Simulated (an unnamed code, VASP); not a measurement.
## N in VASP and in the unnamed code

The input INCAR:

```
ALGO = Normal ; EDIFF = 1E-6
ENCUT = 520 ; GGA = PS
ISIF = 2 ; ISMEAR = 0
LASPH = True ; LCHARG = False
LREAL = False ; LWAVE = False
NBANDS = 18 ; NELM = 100
PREC = Accurate ; SIGMA = 0.02
```

The input KPOINTS:

```
k-points
0
Gamma
  6 6 4
```

POSCAR

```
N
1.0
    4.3671061469      0.0000000000      0.0000000000
   -2.1835530734      3.7820248642      0.0000000000
    0.0000000000      0.0000000000      7.7187611418
N
4
Direct
    0.3333333333      0.6666666667      0.3212596199
    0.3333333333      0.6666666667      0.1787403801
    0.6666666667      0.3333333333      0.8212596199
    0.6666666667      0.3333333333      0.6787403801
```

Input for the unnamed code:

```yaml
crystal:
  lattice:
    - [4.3671061469, 0.0, 0.0]
    - [-2.1835530734, 3.7820248642, 0.0]
    - [0.0, 0.0, 7.7187611418]
  atoms:
    - { symbol: "N", position: [0.3333333333, 0.6666666667, 0.3212596199] }
    - { symbol: "N", position: [0.3333333333, 0.6666666667, 0.1787403801] }
    - { symbol: "N", position: [0.6666666667, 0.3333333333, 0.8212596199] }
    - { symbol: "N", position: [0.6666666667, 0.3333333333, 0.6787403801] }
basis:
  ecutwfc: 420
kpoints:
  mp_grid: { grid: [6, 6, 4] }
  band_path: { path: [VBM, CBM], npoints: 2 }
hamiltonian:
  xc: pbesol
scf:
  occupations: { method: gaussian, width: 0.02 }
output:
  forces: true
  stress: true
  eigenvalues: true
checkpoint:
  read: start.run
  write: ck
  compress: false
  write_wavefunctions: false
  write_every: 100000
```

Alike in both runs: task single point; functional PBEsol; k mesh 6 × 6 × 4; occupations gaussian, width 0.02 eV; no spin polarisation.

|  | VASP | unnamed code |
| --- | --- | --- |
| version | VASP 6.6.1 | unnamed code |
| potentials or method | VASP PAW PBE potentials, release 64 (N) | scalar-relativistic, plane waves, PAW |
| plane-wave cutoff (eV) | 520 | 420 |
| valence electrons in the cell | 20 | 20 |

|  | VASP | unnamed code | unnamed code less VASP |
| --- | --- | --- | --- |
| gap on the k mesh at the Fermi level (eV) | 7.47 | 7.52 | +0.045 |
| least direct gap on the mesh (eV) | 7.60 | 7.64 | +0.045 |
| pressure (GPa) | 1.6 | 0.0 | -1.55 |
| traceless stress, the component that is largest in VASP (GPa) | 3.35 | -0.04 | -3.388 |
| rms of the force components (eV/Å) | 1.079 | 0.000 | -1.0789 |

VASP's potentials were made for PBE, not for PBEsol. Atom by atom the forces differ by 1.079 eV/Å (rms over components). With one functional, cell and mesh, what is left measures potentials, basis and numerics.

Noted on VASP's run: the standard files for N, O and F lose accuracy on very short bonds.

How long it took:

|  | VASP | unnamed code |
| --- | --- | --- |
| wall time | not given | 5.8 s |
| run on | 1 core | 1 thread |
| processor | AMD EPYC 9R45 (Zen 5) | Arm Neoverse V1 |
| launch command | `mpirun -np 1 vasp_std > vasp.out` | `dft run input.yaml --threads 1 --pin off --max-ram 2560MiB --backend cpu --events-out ev --progress --plain --runs-dir out` |

Each time is that of a single run on a host shared with other jobs, which can slow it. A time includes anything else that the run computed. The unnamed code was a development build.
